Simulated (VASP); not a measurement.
A run of VASP 6.6.1:

Contents of INCAR:

```
ALGO = Normal
EDIFF = 1E-6
ENCUT = 600
GGA = PE
GGA_COMPAT = False
ISIF = 2
ISMEAR = -1
LASPH = True
LCHARG = False
LREAL = False
LWAVE = False
NBANDS = 11
NELM = 120
PREC = Accurate
SIGMA = 0.05
```

File KPOINTS:

```
k-points
0
Gamma
  6 6 6
```

Contents of POSCAR:

```
MgSe
1.0
    0.0000000000      2.7255000000      2.7255000000
    2.7255000000      0.0000000000      2.7255000000
    2.7255000000      2.7255000000      0.0000000000
Se Mg
1 1
Direct
    0.5000000000      0.5000000000      0.5000000000
    0.0000000000      0.0000000000      0.0000000000
```

Potentials or basis: VASP PAW PBE potentials, release 64 (Se, Mg).

Command:

```bash
$ cat potpaw_PBE.64/Se/POTCAR potpaw_PBE.64/Mg/POTCAR > POTCAR
$ mpirun -np 1 vasp_std > vasp.out
```

Hardware: 1 thread of Intel(R) Xeon(R) Platinum 8488C (Sapphire Rapids), with other jobs on the host.

**Question.** Estimate the wall time of this run.

**Answer.** Wall time 6.3 s on 1 thread of Intel(R) Xeon(R) Platinum 8488C (Sapphire Rapids) (shared host), peak memory 0.17 GiB. Counts: scf iterations 12, k points 16.
